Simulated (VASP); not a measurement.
# Si3Br (Fd-3m) in VASP: relaxation of cell and atoms with PBE

Aim: the relaxation of cell and atoms of Si3Br with PBE.

Everything below comes from runs of VASP 6.6.1. Logs are shortened: lines on timing, memory, paths and dates and some standing lists are left out, and cuts for length are marked.

### 1 The cell of the first run

The structure is cubic, space group Fd-3m (No. 227). Conventional cell: a = 8.927 Å, b = 8.927 Å, c = 8.927 Å, α = 90.00°, β = 90.00°, γ = 90.00°. Within 2.6 Å of Si (site symmetry -3m) lie 2 Si at 1.93 Å. Within 2.6 Å of Si (site symmetry -43m) lie 4 Si at 1.93 Å. Br (site symmetry -43m) has 22 Si at 3.70 to 4.46 Å and 4 Br at 3.87 Å within 4.9 Å.

The cell was generated, and may not be a known phase.

### 2 Relaxation of cell and atoms, PBE

Contents of INCAR:

```
SYSTEM = Si3Br
  PREC = Accurate
  ENCUT = 500
  EDIFF = 1E-7
  ISMEAR = 0
  SIGMA = 0.2
  LREAL = .False.
  LASPH = .True.
  NELM = 120
  ALGO = Normal
  ISIF = 3
  LWAVE = .False.
  LCHARG = .False.
  GGA = PE
  IBRION = 2
  NSW = 36
  EDIFFG = -0.08
  GGA_COMPAT = .False.
  NELMIN = 4
```

Contents of KPOINTS:

```
Automatic mesh
0
Gamma
  3 3 3
  0 0 0
```

Contents of POSCAR:

```
Si3Br
1.0
    0.0000000000      4.4637303800      4.4637303800
    4.4637303800      0.0000000000      4.4637303800
    4.4637303800      4.4637303800      0.0000000000
Si Br
6 2
Direct
    0.1250000000      0.1250000000      0.1250000000
    0.1250000000      0.1250000000      0.6250000000
    0.1250000000      0.6250000000      0.1250000000
    0.6250000000      0.1250000000      0.1250000000
    0.0000000000      0.0000000000      0.0000000000
    0.2500000000      0.2500000000      0.2500000000
    0.7500000000      0.7500000000      0.7500000000
    0.5000000000      0.5000000000      0.5000000000
```

Potentials or basis: VASP PAW PBE potentials, release 64 (Si, Br).

Run with:

```console
> cat potpaw_PBE.64/Si/POTCAR potpaw_PBE.64/Br/POTCAR > POTCAR
> mpirun -np 1 vasp_std > vasp.out
```

OUTCAR:

```text
SYSTEM = Si3Br
   PREC = Accurate
   ENCUT = 500
   EDIFF = 1E-7
   ISMEAR = 0
   LREAL = .False.
   LASPH = .True.
   NELM = 120
   ISIF = 3
   GGA = PE
   IBRION = 2
   NSW = 36
   EDIFFG = -0.08
   NELMIN = 4

 ion  position               nearest neighbor table
   1  0.125  0.125  0.125-   5 1.93   6 1.93
   2  0.125  0.125  0.625-   5 1.93   6 1.93
   3  0.125  0.625  0.125-   5 1.93   6 1.93
   4  0.625  0.125  0.125-   5 1.93   6 1.93
   5  0.000  0.000  0.000-   2 1.93   3 1.93   4 1.93   1 1.93
   6  0.250  0.250  0.250-   2 1.93   3 1.93   4 1.93   1 1.93
   7  0.750  0.750  0.750-
   8  0.500  0.500  0.500-

  LATTYP: Found a face centered cubic cell.
 ALAT       =     8.9274607600

  Lattice vectors:

 A1 = (   0.0000000000,   4.4637303800,   4.4637303800)
 A2 = (   4.4637303800,   0.0000000000,   4.4637303800)
 A3 = (   4.4637303800,   4.4637303800,   0.0000000000)

Analysis of symmetry for initial positions (statically):
=====================================================================
 Subroutine PRICEL returns:
 Original cell was already a primitive cell.

 Routine SETGRP: Setting up the symmetry group for a
 face centered cubic supercell.

 Subroutine GETGRP returns: Found 48 space group operations
 (whereof 24 operations were pure point group operations)
 out of a pool of 48 trial point group operations.

The static configuration has the point symmetry T_d .
 The point group associated with its full space group is O_h .

Analysis of symmetry for dynamics (positions and initial velocities):
=====================================================================
 Subroutine PRICEL returns:
 Original cell was already a primitive cell.

 Routine SETGRP: Setting up the symmetry group for a
 face centered cubic supercell.

 Subroutine GETGRP returns: Found 48 space group operations
 (whereof 24 operations were pure point group operations)
 out of a pool of 48 trial point group operations.

The dynamic configuration has the point symmetry T_d .
 The point group associated with its full space group is O_h .

 Subroutine INISYM returns: Found 48 space group operations
 (whereof 24 operations are pure point group operations),
 and found     1 'primitive' translations

----------------------------------------------------------------------------------------

                                     Primitive cell

  volume of cell :     177.8787

  direct lattice vectors                    reciprocal lattice vectors
     0.000000000  4.463730380  4.463730380    -0.112013934  0.112013934  0.112013934
     4.463730380  0.000000000  4.463730380     0.112013934 -0.112013934  0.112013934
     4.463730380  4.463730380  0.000000000     0.112013934  0.112013934 -0.112013934

  length of vectors
     6.312668042  6.312668042  6.312668042     0.194013825  0.194013825  0.194013825

  position of ions in fractional coordinates (direct lattice)
     0.125000000  0.125000000  0.125000000
     0.125000000  0.125000000  0.625000000
     0.125000000  0.625000000  0.125000000
     0.625000000  0.125000000  0.125000000
     0.000000000  0.000000000  0.000000000
     0.250000000  0.250000000  0.250000000
     0.750000000  0.750000000  0.750000000
     0.500000000  0.500000000  0.500000000

  ion indices of the primitive-cell ions
   primitive index   ion index
                 1           1
                 2           2
                 3           3
                 4           4
                 5           5
                 6           6
                 7           7
                 8           8

----------------------------------------------------------------------------------------

 KPOINTS: Automatic mesh

Automatic generation of k-mesh.
 Grid dimensions read from file:
 generate k-points for:    3    3    3

 Generating k-lattice:

  Cartesian coordinates                     Fractional coordinates (reciprocal lattice)
    -0.037337978  0.037337978  0.037337978     0.333333333  0.000000000  0.000000000
     0.037337978 -0.037337978  0.037337978     0.000000000  0.333333333  0.000000000
     0.037337978  0.037337978 -0.037337978     0.000000000  0.000000000  0.333333333

  Length of vectors
     0.064671275  0.064671275  0.064671275

  Shift w.r.t. Gamma in fractional coordinates (k-lattice)
     0.000000000  0.000000000  0.000000000

 Subroutine IBZKPT returns following result:
 ===========================================

 Found      4 irreducible k-points:

 Following reciprocal coordinates:
            Coordinates               Weight
  0.000000  0.000000  0.000000      1.000000
  0.333333  0.000000  0.000000      8.000000
  0.333333  0.333333  0.000000      6.000000
 -0.333333  0.333333  0.000000     12.000000
   k-points           NKPTS =      4   k-points in BZ     NKDIM =      4   number of bands    NBANDS=     24
   number of dos      NEDOS =    301   number of ions     NIONS =      8
   total plane-waves  NPLWV = 110592
   dimension x,y,z NGX =    48 NGY =   48 NGZ =   48
   dimension x,y,z NGXF=    96 NGYF=   96 NGZF=   96
   ions per type =               6   2
   NGX,Y,Z   is equivalent  to a cutoff of  12.64, 12.64, 12.64 a.u.
   NGXF,Y,Z  is equivalent  to a cutoff of  25.28, 25.28, 25.28 a.u.
 SYSTEM =  Si3Br
   PREC   = accura    normal or accurate (medium, high low for compatibility)
   ISTART =      0    job   : 0-new  1-cont  2-samecut
   ICHARG =      2    charge: 1-file 2-atom 10-const
   ISPIN  =      1    spin polarized calculation?
   LNONCOLLINEAR =      F non collinear calculations
   LSORBIT =      F    spin-orbit coupling
   LASPH  =      T    aspherical Exc in radial PAW
   ENCUT  =  500.0 eV  36.75 Ry    6.06 a.u.  11.51 11.51 11.51*2*pi/ulx,y,z
   NELM   =    120;   NELMIN=  4; NELMDL= -5     # of ELM steps
   EDIFF  = 0.1E-06   stopping-criterion for ELM
   LREAL  =      F    real-space projection
   EDIFFG = -.8E-01   stopping-criterion for IOM
   NSW    =     36    number of steps for IOM
   IBRION =      2    ionic relax: 0-MD 1-quasi-New 2-CG
   NFREE  =      1    steps in history (QN), initial steepest desc. (CG)
   ISIF   =      3    stress and relaxation
   ISYM   =      2    0-nonsym 1-usesym 2-fastsym
   POTIM  = 0.5000    time-step for ionic-motion
   TEBEG  =    0.0;   TEEND  =   0.0 temperature during run
   PSTRESS=    0.0 pullay stress
   NELECT =      38.0000    total number of electrons
   NUPDOWN=      -1.0000    fix difference up-down
   EMIN   =  10.00;   EMAX   =-10.00  energy-range for DOS
   EFERMI =   0.00;   METHOD = LEGACY
   ISMEAR =     0;   SIGMA  =   0.20  broadening in eV -4-tet -1-fermi 0-gaus
   EFERMI_NEDOS =   21; number of points for ismear=-14 and -15
   IALGO  =     38    algorithm
   IMIX   =      4    mixing-type and parameters
     AMIX     =   0.40;   BMIX     =  1.00
     AMIX_MAG =   1.60;   BMIX_MAG =  1.00
  volume/ion in A,a.u.               =      22.23       150.05
  Fermi-wavevector in a.u.,A,eV,Ry     =   0.978652  1.849383 13.031100  0.957759
  Thomas-Fermi vector in A             =   2.109444
   LORBIT       =      0    0 simple, 1 ext, 2 COOP (PROOUT), +10 PAW based schemes
   GGA     = PE    functional components
   LHFCALC =     F    Hartree Fock is set to
   AEXX    =    0.0000 exact exchange contribution
   IVDW    =     0    specifies the selected vdW correction
   LEPSILON=     F    determine dielectric tensor
   LRPA    =     F    only Hartree local field effects (RPA)
 conjugate gradient relaxation of ions
 non-spin polarized calculation
 Gauss-broadening in eV      SIGMA  =   0.20
  energy-cutoff  :      500.00
  volume of cell :      177.88
 maximum number of plane-waves:      4573
 NGX is ok and might be reduce to    48

--------------------------------------- Ionic step        1  -------------------------------------------

 number of electron      37.9999999 magnetization

 Free energy of the ion-electron system (eV)
  ---------------------------------------------------
  ext. energy  EPLUGINS =         0.00000000
  ---------------------------------------------------
  free energy    TOTEN  =       -19.21294659 eV

  energy without entropy =      -19.13938303  energy(sigma->0) =      -19.17616481

 E-fermi :   4.2583     XC(G=0):  -9.1181

 val. band max:        4.0968354385   @ k =  -0.3333   0.3333   0.0000
 cond. band min:       4.3947676068   @ k =  -0.3333   0.3333   0.0000
 fundamental gap:      0.2979321684
 Fermi energy:         4.2583426062

 k-point     1 :       0.0000    0.0000    0.0000
  band No.  band energies     occupation
      1     -10.0986      2.00000
      2      -9.5082      2.00000
      3      -8.8889      2.00000
      4      -6.6498      2.00000
      5      -4.1914      2.00000
      6      -4.1914      2.00000
[... 318 lines left out ...]
 POSITION                                       TOTAL-FORCE (eV/Angst)
 -----------------------------------------------------------------------------------
      1.28482      1.28482      1.28482         0.000000     -0.000000      0.000000
      3.85447      3.85447      1.28482         0.000000     -0.000000      0.000000
      3.85447      1.28482      3.85447         0.000000     -0.000000      0.000000
      1.28482      3.85447      3.85447         0.000000     -0.000000      0.000000
      0.00000      0.00000      0.00000         0.000000      0.000000      0.000000
      2.56964      2.56964      2.56964        -0.000000     -0.000000     -0.000000
      7.70893      7.70893      7.70893        -0.000000     -0.000000     -0.000000
      5.13929      5.13929      5.13929         0.000000      0.000000      0.000000
 -----------------------------------------------------------------------------------
    total drift:                               -0.000000     -0.000000     -0.000000

  FREE ENERGIE OF THE ION-ELECTRON SYSTEM (eV)
  ---------------------------------------------------
  free  energy   TOTEN  =       -25.8738313210 eV

  energy  without entropy=      -25.6667103528  energy(sigma->0) =      -25.77027084

--------------------------------------- Ionic step        4  -------------------------------------------

 number of electron      37.9999997 magnetization

 Free energy of the ion-electron system (eV)
  ---------------------------------------------------
  ext. energy  EPLUGINS =         0.00000000
  ---------------------------------------------------
  free energy    TOTEN  =       -25.88084463 eV

  energy without entropy =      -25.66397962  energy(sigma->0) =      -25.77241212

 E-fermi :   0.6261     XC(G=0):  -7.3687

 val. band max:        0.5977533658   @ k =  -0.3333   0.3333   0.0000
 cond. band min:       0.7585940414   @ k =   0.3333   0.3333   0.0000
 fundamental gap:      0.1608406756
 Fermi energy:         0.6261496113

 k-point     1 :       0.0000    0.0000    0.0000
  band No.  band energies     occupation
      1     -12.2970      2.00000
      2     -12.2056      2.00000
      3     -10.5324      2.00000
      4      -8.6977      2.00000
      5      -6.9251      2.00000
      6      -6.9251      2.00000
[... 119 lines left out ...]
 POSITION                                       TOTAL-FORCE (eV/Angst)
 -----------------------------------------------------------------------------------
      1.29626      1.29626      1.29626        -0.000000     -0.000000      0.000000
      3.88879      3.88879      1.29626        -0.000000     -0.000000      0.000000
      3.88879      1.29626      3.88879        -0.000000     -0.000000      0.000000
      1.29626      3.88879      3.88879        -0.000000     -0.000000      0.000000
      5.18505     10.37010      5.18505         0.000000      0.000000     -0.000000
      2.59253      2.59253      2.59253        -0.000000     -0.000000     -0.000000
      7.77758      7.77758      7.77758         0.000000      0.000000      0.000000
      5.18505      5.18505      5.18505        -0.000000     -0.000000     -0.000000
 -----------------------------------------------------------------------------------
    total drift:                               -0.000000     -0.000000     -0.000000

  FREE ENERGIE OF THE ION-ELECTRON SYSTEM (eV)
  ---------------------------------------------------
  free  energy   TOTEN  =       -25.8808446316 eV

  energy  without entropy=      -25.6639796174  energy(sigma->0) =      -25.77241212

 reached required accuracy - stopping structural energy minimisation
```

Wall time 99 s (1 thread of Intel Xeon (Emerald Rapids), shared host); peak memory 0.32 GiB.

Results:

```
Free energy                           : -25.8808 eV
Relaxed volume                        : 34.85 Å³/atom
Relaxed cell                          : a = 7.333 Å, b = 7.333 Å, c = 7.333 Å, α = 60.00°, β = 60.00°, γ = 60.00°
Space group after relaxing (to 0.1 Å) : Fd-3m (No. 227)
Energy gained by relaxing             : 833.5 meV/atom
Ionic steps                           : 4
Pressure after relaxing               : -0.2 GPa
Band gap on the k mesh                : 0.02 eV
```

Step by step:
```
step  energy change (eV)  largest force (eV/Å)  pressure (GPa)  volume (Å³)
   1              0.0000                0.0000           32.48       177.88
   2             -6.2767                0.0000           -2.35       320.97
   3             -6.6609                0.0000            0.51       271.48
   4             -6.6679                0.0000           -0.18       278.80
```

Final structure:
```
Si Br
1.0
     0.00000    5.18505    5.18505
     5.18505    0.00000    5.18505
     5.18505    5.18505    0.00000
Si Br
6 2
Direct
  0.12500 0.12500 0.12500
  0.12500 0.12500 0.62500
  0.12500 0.62500 0.12500
  0.62500 0.12500 0.12500
  0.00000 0.00000 0.00000
  0.25000 0.25000 0.25000
  0.75000 0.75000 0.75000
  0.50000 0.50000 0.50000
```

Levels at points of the mesh, in eV from the valence-band top:
| k point | band 16 | band 17 | band 18 | band 19 | band 20 | band 21 | band 22 | band 23 |
| --- | --- | --- | --- | --- | --- | --- | --- | --- |
| (0.00, 0.00, 0.00) | -0.86 | -0.65 | -0.65 | -0.35 | 0.93 | 0.93 | 0.93 | 2.26 |

Caveat: the volume moved by over 15 % at a fixed basis, so the end points are rough; the smearing spreads over this small gap; an odd mesh through Γ misses points on the zone boundary, where band edges can lie.

The gap in the log of VASP goes by the Fermi energy; the results here count the filled bands.